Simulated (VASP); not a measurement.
# Be2CoO3 (P6/mmm) in VASP: notebook

The runs below take Be2CoO3 through single point, with PBE.

Everything below comes from runs of VASP 6.6.1. Logs are shortened: lines on timing, memory, paths and dates and some standing lists are left out, and cuts for length are marked.

## (1) The cell of the first run

The structure is hexagonal, space group P6/mmm (No. 191). Conventional cell: a = 5.132 Å, b = 5.132 Å, c = 2.936 Å, α = 90.00°, β = 90.00°, γ = 120.00°. Be (site symmetry -6m2) has 3 O at 1.48 Å within 2.0 Å. Within 3.9 Å of Co (site symmetry 6/mmm) lie 2 Co at 2.94 Å and 12 O at 2.96 Å and 12 Be at 3.31 Å. Within 2.0 Å of O (site symmetry mmm) lie 2 Be at 1.48 Å.

The cell was generated, and may not be a known phase.

## (2) Single point, PBE, collinear spin, ferromagnetic start

Input file INCAR:

```
SYSTEM = Be2CoO3
PREC = Accurate ; ENCUT = 600
EDIFF = 1E-6 ; ISMEAR = 0
SIGMA = 0.15 ; LREAL = .FALSE.
LASPH = .TRUE. ; NELM = 200
ALGO = Normal ; ISIF = 2
LWAVE = .FALSE. ; LCHARG = .TRUE.
ISPIN = 2 ; MAGMOM = 0 0 3 0 0 0
LORBIT = 11 ; LMAXMIX = 4
GGA = PE ; LELF = .TRUE.
LVHAR = .TRUE. ; NBANDS = 28
GGA_COMPAT = .FALSE.
```

Input file KPOINTS:

```
regular mesh
0
G
  3 3 4
  0 0 0
```

Input file POSCAR:

```
Be2CoO3
1.0
    5.1320594915      0.0000000000      0.0000000000
   -2.5660297457      4.4444938933      0.0000000000
    0.0000000000      0.0000000000      2.9361975977
Be Co O
2 1 3
Direct
    0.3333333333      0.6666666667      0.5000000000
    0.6666666667      0.3333333333      0.5000000000
    0.0000000000      0.0000000000      0.0000000000
    0.5000000000      0.0000000000      0.5000000000
    0.0000000000      0.5000000000      0.5000000000
    0.5000000000      0.5000000000      0.5000000000
```

Potentials or basis: VASP PAW PBE potentials, release 64 (Be, Co, O).

Command:

```bash
$ cat potpaw_PBE.64/Be/POTCAR potpaw_PBE.64/Co/POTCAR potpaw_PBE.64/O/POTCAR > POTCAR
$ mpirun -np 1 vasp_std > vasp.out
```

OUTCAR:

```text
SYSTEM = Be2CoO3
   PREC = Accurate
   ENCUT = 600
   EDIFF = 1E-6
   ISMEAR = 0
   LREAL = .FALSE.
   LASPH = .TRUE.
   NELM = 200
   ISIF = 2
   ISPIN = 2
   LORBIT = 11
   GGA = PE

 ion  position               nearest neighbor table
   1  0.333  0.667  0.500-   4 1.48   5 1.48   6 1.48
   2  0.667  0.333  0.500-   4 1.48   5 1.48   6 1.48
   3  0.000  0.000  0.000-
   4  0.500  0.000  0.500-   1 1.48   2 1.48
   5  0.000  0.500  0.500-   1 1.48   2 1.48
   6  0.500  0.500  0.500-   1 1.48   2 1.48

  LATTYP: Found a hexagonal cell.
 ALAT       =     5.1320594915
 C/A-ratio  =     0.5721285193

  Lattice vectors:

 A1 = (   5.1320594915,   0.0000000000,   0.0000000000)
 A2 = (  -2.5660297457,   4.4444938933,   0.0000000000)
 A3 = (   0.0000000000,   0.0000000000,   2.9361975977)

Analysis of symmetry for initial positions (statically):
=====================================================================
 Subroutine PRICEL returns:
 Original cell was already a primitive cell.

 Routine SETGRP: Setting up the symmetry group for a
 hexagonal supercell.

 Subroutine GETGRP returns: Found 24 space group operations
 (whereof 24 operations were pure point group operations)
 out of a pool of 24 trial point group operations.

The static configuration has the point symmetry D_6h.

Analysis of symmetry for dynamics (positions and initial velocities):
=====================================================================
 Subroutine PRICEL returns:
 Original cell was already a primitive cell.

 Routine SETGRP: Setting up the symmetry group for a
 hexagonal supercell.

 Subroutine GETGRP returns: Found 24 space group operations
 (whereof 24 operations were pure point group operations)
 out of a pool of 24 trial point group operations.

The dynamic configuration has the point symmetry D_6h.

Analysis of structural, dynamic, and magnetic symmetry:
=====================================================================
 Subroutine PRICEL returns:
 Original cell was already a primitive cell.

 Routine SETGRP: Setting up the symmetry group for a
 hexagonal supercell.

 Subroutine GETGRP returns: Found 24 space group operations
 (whereof 24 operations were pure point group operations)
 out of a pool of 24 trial point group operations.

The overall configuration has the point symmetry D_6h.

 Subroutine INISYM returns: Found 24 space group operations
 (whereof 24 operations are pure point group operations),
 and found     1 'primitive' translations

----------------------------------------------------------------------------------------

                                     Primitive cell

  volume of cell :      66.9729

  direct lattice vectors                    reciprocal lattice vectors
     5.132059491  0.000000000  0.000000000     0.194853548  0.112498748  0.000000000
    -2.566029746  4.444493893  0.000000000     0.000000000  0.224997497  0.000000000
     0.000000000  0.000000000  2.936197598     0.000000000  0.000000000  0.340576534

  length of vectors
     5.132059491  5.132059491  2.936197598     0.224997497  0.224997497  0.340576534

  position of ions in fractional coordinates (direct lattice)
     0.333333333  0.666666667  0.500000000
     0.666666667  0.333333333  0.500000000
     0.000000000  0.000000000  0.000000000
     0.500000000  0.000000000  0.500000000
     0.000000000  0.500000000  0.500000000
     0.500000000  0.500000000  0.500000000

  ion indices of the primitive-cell ions
   primitive index   ion index
                 1           1
                 2           2
                 3           3
                 4           4
                 5           5
                 6           6

----------------------------------------------------------------------------------------

 KPOINTS: regular mesh

Automatic generation of k-mesh.
[... 23 lines left out ...]
  0.000000  0.000000  0.000000      1.000000
  0.333333 -0.000000  0.000000      6.000000
  0.333333  0.333333  0.000000      2.000000
  0.000000  0.000000  0.250000      2.000000
  0.333333 -0.000000  0.250000     12.000000
  0.333333  0.333333  0.250000      4.000000
  0.000000  0.000000  0.500000      1.000000
  0.333333 -0.000000  0.500000      6.000000
  0.333333  0.333333  0.500000      2.000000
   k-points           NKPTS =      9   k-points in BZ     NKDIM =      9   number of bands    NBANDS=     28
   number of dos      NEDOS =    301   number of ions     NIONS =      6
   total plane-waves  NPLWV =  42336
   dimension x,y,z NGX =    42 NGY =   42 NGZ =   24
   dimension x,y,z NGXF=    84 NGYF=   84 NGZF=   48
   ions per type =               2   1   3
   NGX,Y,Z   is equivalent  to a cutoff of  13.61, 13.61, 13.59 a.u.
   NGXF,Y,Z  is equivalent  to a cutoff of  27.21, 27.21, 27.18 a.u.
 SYSTEM =  Be2CoO3
   PREC   = accura    normal or accurate (medium, high low for compatibility)
   ISTART =      0    job   : 0-new  1-cont  2-samecut
[... 19 lines left out ...]
   NUPDOWN=      -1.0000    fix difference up-down
   EMIN   =  10.00;   EMAX   =-10.00  energy-range for DOS
   EFERMI =   0.00;   METHOD = LEGACY
   ISMEAR =     0;   SIGMA  =   0.15  broadening in eV -4-tet -1-fermi 0-gaus
   EFERMI_NEDOS =   21; number of points for ismear=-14 and -15
   IALGO  =     38    algorithm
   IMIX   =      4    mixing-type and parameters
     AMIX     =   0.40;   BMIX     =  1.00
     AMIX_MAG =   1.60;   BMIX_MAG =  1.00
  volume/ion in A,a.u.               =      11.16        75.33
  Fermi-wavevector in a.u.,A,eV,Ry     =   1.266375  2.393102 21.819737  1.603705
  Thomas-Fermi vector in A             =   2.399579
   LORBIT       =     11    0 simple, 1 ext, 2 COOP (PROOUT), +10 PAW based schemes
   GGA     = PE    functional components
   LHFCALC =     F    Hartree Fock is set to
   AEXX    =    0.0000 exact exchange contribution
   IVDW    =     0    specifies the selected vdW correction
   LEPSILON=     F    determine dielectric tensor
   LRPA    =     F    only Hartree local field effects (RPA)
 spin polarized calculation
 Gauss-broadening in eV      SIGMA  =   0.15
  energy-cutoff  :      600.00
  volume of cell :       66.97
 maximum number of plane-waves:      2268
 NGX is ok and might be reduce to    42

 number of electron      30.9999987 magnetization       3.0552543

 Free energy of the ion-electron system (eV)
  ---------------------------------------------------
  ext. energy  EPLUGINS =         0.00000000
  ---------------------------------------------------
  free energy    TOTEN  =       -36.31256059 eV

  energy without entropy =      -36.24988473  energy(sigma->0) =      -36.28122266

 E-fermi :   2.1862     XC(G=0):  -9.8391

 val. band max:        2.1490908338   @ k =   0.3333  -0.0000   0.2500
 cond. band min:       2.2050324891   @ k =   0.3333  -0.0000   0.5000
 fundamental gap:      0.0559416553
 Fermi energy:         2.1861948362

 spin component 1

 k-point     1 :       0.0000    0.0000    0.0000
  band No.  band energies     occupation
      1     -15.9334      1.00000
      2     -14.9813      1.00000
      3     -14.9813      1.00000
      4      -3.6838      1.00000
      5      -3.0113      1.00000
      6      -3.0113      1.00000
[... 259 lines left out ...]
     26      19.0272      0.00000
     27      19.5744      0.00000
 Fermi energy:         2.1861948362

 spin component 2

 k-point     1 :       0.0000    0.0000    0.0000
  band No.  band energies     occupation
      1     -15.6209      1.00000
      2     -14.6404      1.00000
      3     -14.6404      1.00000
      4      -3.5822      1.00000
      5      -2.7657      1.00000
      6      -2.7657      1.00000
[... 259 lines left out ...]
     26      19.0617      0.00000
     27      19.8131      0.00000
 [bands above 27 left out]

------------------------ aborting loop because EDIFF is reached ----------------------------------------

  FORCE on cell =-STRESS in cart. coord.  units (eV):
  Direction    XX          YY          ZZ          XY          YZ          ZX
  --------------------------------------------------------------------------------------
  -------------------------------------------------------------------------------------
  Total        0.0225471      0.0225471     -0.0861554      0.0000000      0.0000000      0.0000000
  in kB        0.5393894      0.5393894     -2.0610758      0.0000000      0.0000000      0.0000000
  external PRESSURE =      -0.3274323 kB  Pullay stress =       0.0000000 kB

 VOLUME and BASIS-vectors are now :
 -----------------------------------------------------------------------------
  energy-cutoff  :      600.00
  volume of cell :       66.97
      direct lattice vectors                 reciprocal lattice vectors
     5.132059491  0.000000000  0.000000000     0.194853548  0.112498748  0.000000000
    -2.566029746  4.444493893  0.000000000     0.000000000  0.224997497  0.000000000
     0.000000000  0.000000000  2.936197598     0.000000000  0.000000000  0.340576534

 POSITION                                       TOTAL-FORCE (eV/Angst)
 -----------------------------------------------------------------------------------
     -0.00000      2.96300      1.46810        -0.000000      0.000000      0.000000
      2.56603      1.48150      1.46810        -0.000000      0.000000      0.000000
      0.00000      0.00000      0.00000         0.000000      0.000000      0.000000
      2.56603      0.00000      1.46810         0.000000      0.000000      0.000000
     -1.28301      2.22225      1.46810         0.000000      0.000000      0.000000
      1.28301      2.22225      1.46810         0.000000      0.000000      0.000000
 -----------------------------------------------------------------------------------
    total drift:                                0.000000     -0.000000     -0.000000

  FREE ENERGIE OF THE ION-ELECTRON SYSTEM (eV)
  ---------------------------------------------------
  free  energy   TOTEN  =       -36.3125605918 eV

  energy  without entropy=      -36.2498847297  energy(sigma->0) =      -36.28122266

 total charge

# of ion       s       p       d       tot
------------------------------------------
    1        0.540   1.074   0.000   1.614
    2        0.540   1.074   0.000   1.614
    3        0.174   0.088   7.120   7.382
    4        1.566   3.530   0.000   5.096
    5        1.566   3.530   0.000   5.096
    6        1.566   3.530   0.000   5.096
--------------------------------------------------
tot          5.952  12.826   7.120  25.897

 magnetization (x)

# of ion       s       p       d       tot
------------------------------------------
    1       -0.003  -0.008   0.000  -0.010
    2       -0.003  -0.008   0.000  -0.010
    3        0.007  -0.003   2.374   2.379
    4        0.003   0.190   0.000   0.193
    5        0.003   0.190   0.000   0.193
    6        0.003   0.190   0.000   0.193
--------------------------------------------------
tot          0.011   0.551   2.374   2.936
```

Run time: 74 s. Hardware: 1 thread of Intel Xeon (Emerald Rapids), shared host; peak memory 0.24 GiB.

What came out:

* Free energy: -36.3126 eV
* Pressure: 0.0 GPa
* Net moment: 3.06 μB per cell
* Site moments: Be -0.01; Co +2.38; O +0.19 μB
* Valence electrons inside the program's atomic spheres: Be 1.61; Co 7.38; O 5.10

Caveat: the k points lie up to 0.53 Å⁻¹ apart; a cell with one magnetic atom can't hold antiferromagnetic order, which such compounds often take; semilocal functionals often make such compounds metallic where correlation or magnetic order opens a gap, which also shifts bond lengths.

## (3) Single point, PBE, collinear spin, ferromagnetic start

This run uses another cell than the first one, of 14.54 Å³/atom.

Input file INCAR:

```
ALGO     = Normal         # electronic algorithm
EDIFF    = 1E-6           # SCF threshold, eV
ENCUT    = 600            # plane-wave cutoff, eV
GGA      = PE             # functional
GGA_COMPAT= False        
ISIF     = 2              # what is computed and relaxed
ISMEAR   = 0              # smearing method
ISPIN    = 2              # spin polarisation
LASPH    = True           # aspherical terms in the spheres
LCHARG   = True           # write CHGCAR
LELF     = True           # ELF
LMAXMIX  = 4              # l up to which the mixer works
LORBIT   = 11             # projections on sites
LREAL    = False          # projectors in reciprocal space
LVHAR    = True         
LWAVE    = False          # write WAVECAR
MAGMOM   = 0 0 3 0 0 0    # initial moments
NBANDS   = 28             # bands
NELM     = 200            # most SCF steps
PREC     = Accurate       # precision mode
SIGMA    = 0.15           # smearing width, eV
```

Input file KPOINTS:

```
k-points
0
Gamma
  4 4 2
```

Input file POSCAR:

```
Be2CoO3
1.0
    4.0766929679     -0.0000000036      0.0000000000
   -2.0383464808      3.5305196754      0.0000000000
    0.0000000000      0.0000000000      6.0620271959
Be Co O
2 1 3
Direct
    0.0000000000      0.0000000000      0.3301169090
    0.0000000000      0.0000000000      0.6698830910
    0.0000000000      0.0000000000      0.0000000000
    0.5000000000      0.0000000000      0.0000000000
    0.0000000000      0.5000000000      0.0000000000
    0.5000000000      0.5000000000      0.0000000000
```

Potentials or basis: VASP PAW PBE potentials, release 64 (Be, Co, O).

Command:

```bash
$ cat potpaw_PBE.64/Be/POTCAR potpaw_PBE.64/Co/POTCAR potpaw_PBE.64/O/POTCAR > POTCAR
$ mpirun -np 1 vasp_std > vasp.out
```

It took 2.4 min on 1 thread of Intel Xeon 8481C, shared host; peak memory 0.29 GiB.

It converged, with:

| Property | Result |
| --- | --- |
| Free energy | -23.3930 eV |
| Pressure | 0.1 GPa |
| Largest force | 0.020 eV/Å |
| Net moment | 0.38 μB per cell |
| Site moments | Be -0.00; Co +0.08; O +0.09 μB |
| Valence electrons inside the program's atomic spheres | Be 0.84; Co 8.35; O 4.77 |

Forces on the atoms (eV/Å):
```
Be   0.000  0.000  0.020
Be   0.000  0.000 -0.020
Co   0.000  0.000  0.000
O    0.000  0.000  0.000
O    0.000  0.000  0.000
O    0.000  0.000  0.000
```

Stress tensor (GPa, compression positive):
```
0.08 0.00 0.00
0.00 0.08 0.00
0.00 0.00 0.21
```

Levels at points of the mesh, in eV from the Fermi level:
Spin up:
```
           k point  band 13  band 14  band 15  band 16  band 17  band 18  band 19  band 20
(0.00, 0.00, 0.00)    -1.69    -1.03    -1.03    -0.20     1.30     1.36     1.36     2.28
(0.50, 0.00, 0.00)    -2.05    -0.61    -0.47    -0.42    -0.07     0.56     0.92     2.09
(0.00, 0.00, 0.50)    -1.70    -1.03    -1.03    -0.20     1.22     1.37     1.37     2.55
(0.50, 0.00, 0.50)    -2.16    -0.64    -0.48    -0.42     0.56     0.81     1.86     2.09
```
Spin down:
```tsv
k point	band 11	band 12	band 13	band 14	band 15	band 16	band 17	band 18	band 19	band 20
(0.00, 0.00, 0.00)	-1.64	-1.61	-1.61	-0.90	-0.90	-0.07	1.31	1.74	1.74	2.33
(0.50, 0.00, 0.00)	-2.76	-2.11	-2.03	-0.48	-0.40	-0.35	-0.07	0.90	0.93	2.27
(0.00, 0.00, 0.50)	-1.69	-1.61	-1.61	-0.90	-0.90	-0.07	1.27	1.75	1.75	2.55
(0.50, 0.00, 0.50)	-2.81	-2.13	-2.11	-0.51	-0.40	-0.36	0.82	0.90	1.85	2.27
```

Caveat: the k points lie up to 0.52 Å⁻¹ apart; semilocal functionals often make such compounds metallic where correlation or magnetic order opens a gap, which also shifts bond lengths. With open d or f shells a metallic result of PBE can be an artefact of self-interaction; +U or a hybrid may open a gap.

## (4) Single point, PBE, collinear spin, ferromagnetic start

This run uses another cell than the first one, of 12.62 Å³/atom.

Input file INCAR:

```
SYSTEM = Be2CoO3
PREC = Accurate
ENCUT = 600
EDIFF = 1E-6
ISMEAR = 0
SIGMA = 0.15
LREAL = .False.
LASPH = .True.
NELM = 200
ALGO = Normal
ISIF = 2
LWAVE = .False.
LCHARG = .False.
ISPIN = 2
MAGMOM = 0 0 3 0 0 0
LORBIT = 11
LMAXMIX = 4
GGA = PE
NBANDS = 28
GGA_COMPAT = .False.
```

Input file KPOINTS:

```
Automatic mesh
0
Gamma
  4 4 2
  0 0 0
```

Input file POSCAR:

```
Be2CoO3
1.0
    3.5685192044      0.0000000033      0.0000000000
   -1.7842596050      3.0904282832      0.0000000000
    0.0000000000      0.0000000000      6.8651885559
Be Co O
2 1 3
Direct
    0.0000000000      0.0000000000      0.7052708256
    0.0000000000      0.0000000000      0.2947291744
    0.0000000000      0.0000000000      0.0000000000
    0.3333333333      0.6666666667      0.0000000000
    0.6666666667      0.3333333333      0.0000000000
    0.0000000000      0.0000000000      0.5000000000
```

Command:

```bash
$ cat potpaw_PBE.64/Be/POTCAR potpaw_PBE.64/Co/POTCAR potpaw_PBE.64/O/POTCAR > POTCAR
$ mpirun -np 1 vasp_std > vasp.out
```

Run time: 96 s. Hardware: 1 thread of Intel Xeon (Emerald Rapids), shared host; peak memory 0.26 GiB.

The run converged. Its results:

```yaml
Free_energy: -31.5025 eV
Pressure: -0.6 GPa
Largest_force: 0.057 eV/Å
Net_moment: 0.56 μB per cell
Site_moments: Be -0.02; Co +0.53; O +0.03, +0.00 (each value once) μB
Valence_electrons_inside_the_program's_atomic_spheres: Be 1.17; Co 8.30; O 4.83, 5.18 (each value once)
```

Forces on the atoms (eV/Å):
```
Be   0.000  0.000 -0.057
Be   0.000  0.000  0.057
Co   0.000  0.000  0.000
O    0.000  0.000  0.000
O    0.000  0.000  0.000
O    0.000  0.000  0.000
```

Stress tensor (GPa, compression positive):
```
-0.34  0.00  0.00
 0.00 -0.34  0.00
 0.00  0.00 -1.15
```

Levels at points of the mesh, in eV from the Fermi level:
Spin up:
| k point | band 13 | band 14 | band 15 | band 16 | band 17 | band 18 | band 19 | band 20 |
| --- | --- | --- | --- | --- | --- | --- | --- | --- |
| (0.00, 0.00, 0.00) | -2.11 | -2.11 | -1.65 | -0.08 | 0.17 | 0.17 | 0.75 | 4.43 |
| (0.50, 0.00, 0.00) | -2.29 | -1.73 | -1.72 | -0.79 | 0.46 | 1.52 | 2.37 | 2.73 |
| (0.00, 0.00, 0.50) | -2.12 | -2.12 | -1.65 | -0.02 | 0.17 | 0.17 | 0.63 | 5.01 |
| (0.50, 0.00, 0.50) | -2.22 | -1.77 | -1.72 | -0.79 | 0.31 | 1.16 | 1.52 | 3.18 |
Spin down:
| k point | band 13 | band 14 | band 15 | band 16 | band 17 | band 18 |
| --- | --- | --- | --- | --- | --- | --- |
| (0.00, 0.00, 0.00) | -1.83 | -1.83 | -1.60 | 0.21 | 0.71 | 0.84 |
| (0.50, 0.00, 0.00) | -1.96 | -1.68 | -0.95 | -0.48 | 0.38 | 1.89 |
| (0.00, 0.00, 0.50) | -1.78 | -1.78 | -1.60 | -0.03 | 0.84 | 0.84 |
| (0.50, 0.00, 0.50) | -1.89 | -1.71 | -0.95 | -0.48 | 0.23 | 1.15 |

Caveat: the k points lie up to 0.51 Å⁻¹ apart; a cell with one magnetic atom can't hold antiferromagnetic order, which such compounds often take; semilocal functionals often make such compounds metallic where correlation or magnetic order opens a gap, which also shifts bond lengths. With open d or f shells a metallic result of PBE can be an artefact of self-interaction; +U or a hybrid may open a gap.

## (5) The runs side by side

```csv
cell,k mesh,gap on the mesh (eV),pressure (GPa),moment (μB),largest force (eV/Å)
"a = 5.132, b = 5.132, c = 2.936 Å, angles 90.0, 90.0, 120.0°, 6 atoms, atomic positions A",3 × 3 × 4,none,0.0,3.06,-
"a = 4.077, b = 4.077, c = 6.062 Å, angles 90.0, 90.0, 120.0°, 6 atoms, atomic positions B",4 × 4 × 2,none,0.1,0.38,0.02
"a = 3.569, b = 3.569, c = 6.865 Å, angles 90.0, 90.0, 120.0°, 6 atoms, atomic positions C",4 × 4 × 2,none,-0.6,0.56,0.06
```

Alike in all rows: task single point; level PBE; potentials or basis VASP PAW PBE potentials, release 64 (Be, Co, O); spin collinear, ferromagnetic start; cutoff (eV) 600; smearing gaussian 0.15 eV.

Caveats: all runs use coarse meshes; semilocal functionals often make such compounds metallic where correlation or magnetic order opens a gap, which also shifts bond lengths; a cell with one magnetic atom can't hold antiferromagnetic order, which such compounds often take (at least some runs).

Total energies depend on the potentials used, so only differences within one code and one set of settings carry meaning.

The gap in the log of VASP goes by the Fermi energy; the results here count the filled bands.